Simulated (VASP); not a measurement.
**TaAs: single point with PBE**

The system is TaAs.

```
CELL_PARAMETERS angstrom
8.03247 0.12403 0.18615
0.12403 7.63108 -0.39407
0.18615 -0.39407 7.74040
ATOMIC_POSITIONS crystal
Ta 0.65310 0.56500 0.35784
Ta 0.45775 0.22261 0.33863
Ta 0.56065 0.71662 0.74901
Ta 0.86114 0.08139 0.83628
Ta 0.17548 0.62002 0.00046
Ta 0.87719 0.82549 0.50116
Ta 0.48727 0.39644 0.99432
Ta 0.27455 0.60330 0.38110
Ta 0.12790 0.24935 0.22151
Ta 0.78761 0.73474 0.04345
Ta 0.22322 0.34767 0.72312
Ta 0.55217 0.37114 0.64339
As 0.90122 0.38597 0.94491
As 0.75728 0.25366 0.24819
As 0.04455 0.89812 0.22708
As 0.97787 0.54832 0.27989
As 0.45490 0.74033 0.17174
As 0.84032 0.52671 0.64559
As 0.19894 0.01652 0.87274
As 0.94529 0.16910 0.53988
As 0.52676 0.05840 0.00500
As 0.24800 0.04404 0.49249
As 0.13555 0.68763 0.68401
As 0.61049 0.02493 0.58447
```

```yaml
Program: VASP 6.6.1
Task: single point
Functional: PBE
Potentials_or_basis: VASP PAW PBE potentials, release 64 (Ta_pv, As)
Cutoff: 400 eV
k_mesh: 1 × 1 × 1, shifted
Occupations: fermi-dirac, width 0.0827 eV
Spin: no spin polarisation
```

```yaml
Pressure: -2.9 GPa
Largest_force: 2.025 eV/Å
```

Forces on the atoms (eV/Å):
```
Ta  -0.853  1.000 -0.130
Ta  -1.660  1.008 -0.572
Ta   0.185  1.157 -0.119
Ta  -0.874 -1.141  0.170
Ta  -0.502 -0.370  0.163
Ta   0.224 -1.044  1.195
Ta  -0.510  0.903  0.400
Ta   0.376 -1.538  1.263
Ta  -0.278 -1.094 -0.842
Ta   0.218 -0.481  0.170
Ta  -0.510 -0.450  0.372
Ta   1.170 -0.864  0.801
As   0.401  1.742  0.077
As   1.116 -0.553 -0.910
As  -0.135  0.312 -1.373
As  -0.052  0.444 -0.392
As   1.141 -0.066 -1.384
As  -0.752  1.515  0.340
As  -0.157  0.879  0.829
As   0.641  0.375 -0.181
As   0.535 -0.312  0.068
As   0.403 -0.158 -0.078
As   0.136  0.087  0.046
As  -0.265 -1.353  0.085
```

Stress tensor (GPa, compression positive):
```
-4.91  2.11 -1.46
 2.11 -0.76  1.12
-1.46  1.12 -2.88
```

Levels at points of the mesh, in eV from the Fermi level:
```
           k point  band 94  band 95  band 96  band 97  band 98  band 99
(0.25, 0.25, 0.25)    -0.29    -0.17    -0.02     0.01     0.22     0.30
```

Run time: 2.7 min on 1 thread of Intel Xeon 8481C, on a shared host, peak memory 0.34 GiB.

Caveat: the k points lie up to 0.83 Å⁻¹ apart, too coarse for converged energies, forces and pressures; the atoms stand as in a frame of molecular dynamics; spin-orbit coupling is left out, which moves the levels of the heavy elements.
